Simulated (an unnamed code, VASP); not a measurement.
**BeCd2S3: VASP beside the unnamed code**

INCAR

```
PREC     = Accurate       # precision mode
ENCUT    = 600            # plane-wave cutoff, eV
EDIFF    = 1E-6           # SCF threshold, eV
ISMEAR   = 0              # smearing method
SIGMA    = 0.1            # smearing width, eV
LREAL    = F              # projectors in reciprocal space
LASPH    = T              # aspherical terms in the spheres
NELM     = 120            # most SCF steps
ALGO     = Normal         # electronic algorithm
ISIF     = 2              # what is computed and relaxed
LWAVE    = F              # write WAVECAR
LCHARG   = T              # write CHGCAR
GGA      = PE             # functional
LELF     = T              # ELF
LVHAR    = T            
NBANDS   = 31             # bands
GGA_COMPAT= F
```

File KPOINTS:

```
regular mesh
0
Gamma
  6 6 2
```

Contents of POSCAR:

```
BeCd2S3
1.0
    3.9323895892      0.0000000000      0.0000000000
   -1.9661947946      3.4055492819      0.0000000000
    0.0000000000      0.0000000000      9.8582874536
Be Cd S
1 2 3
Direct
    0.0000000000      0.0000000000      0.0060357545
    0.6666666667      0.3333333333      0.6884540420
    0.3333333333      0.6666666667      0.3228836278
    0.3333333333      0.6666666667      0.5774523233
    0.0000000000      0.0000000000      0.2148182889
    0.6666666667      0.3333333333      0.9453559634
```

Input for the unnamed code:

```yaml
crystal:
  lattice:
    - [3.9323895892, 0.0, 0.0]
    - [-1.9661947946, 3.4055492819, 0.0]
    - [0.0, 0.0, 9.8582874536]
  atoms:
    - { symbol: Be, position: [0.0, 0.0, 0.0060357545] }
    - { symbol: Cd, position: [0.6666666667, 0.3333333333, 0.688454042] }
    - { symbol: Cd, position: [0.3333333333, 0.6666666667, 0.3228836278] }
    - { symbol: S, position: [0.3333333333, 0.6666666667, 0.5774523233] }
    - { symbol: S, position: [0.0, 0.0, 0.2148182889] }
    - { symbol: S, position: [0.6666666667, 0.3333333333, 0.9453559634] }
basis:
  ecutwfc: 420
kpoints:
  mp_grid: { grid: [6, 6, 2] }
hamiltonian:
  xc: pbe
scf:
  occupations: { method: gaussian, width: 0.1 }
  lower_state_search: "off"
output:
  forces: true
  stress: true
  eigenvalues: true
```

Alike in both runs: task single point; functional PBE; k mesh 6 × 6 × 2; occupations gaussian, width 0.1 eV; no spin polarisation.

|  | VASP | unnamed code |
| --- | --- | --- |
| version | VASP 6.6.1 | unnamed code |
| potentials or method | VASP PAW PBE potentials, release 64 (Be, Cd, S) | scalar-relativistic, plane waves, PAW |
| plane-wave cutoff (eV) | 600 | 420 |
| valence electrons in the cell | 44 | 60 |

|  | VASP | unnamed code | unnamed code less VASP |
| --- | --- | --- | --- |
| gap on the k mesh at the Fermi level (eV) | 1.56 | 1.55 | -0.006 |
| least direct gap on the mesh (eV) | 1.56 | 1.55 | -0.006 |
| pressure (GPa) | 0.2 | -0.1 | -0.28 |
| traceless stress, the component that is largest in VASP (GPa) | 0.15 | 0.14 | -0.003 |
| rms of the force components (eV/Å) | 0.014 | 0.004 | -0.0098 |

Atom by atom the forces differ by 0.013 eV/Å (rms over components). VASP's potentials hold 44 valence electrons a cell and the unnamed code's 60, so a difference there can come from the potentials and not from the codes.

Time and hardware:

- unnamed code: 5.4 s of wall time on 1 thread of an Intel Xeon at 2.7 GHz, started by `dft run input.yaml --threads 1 --pin off --max-ram 2560MiB --backend cpu --events-out ev --progress --plain --runs-dir out`.

Each time is that of a single run on a shared host, so it is rough. A run may also have computed things that aren't shown. The unnamed code was a development build.
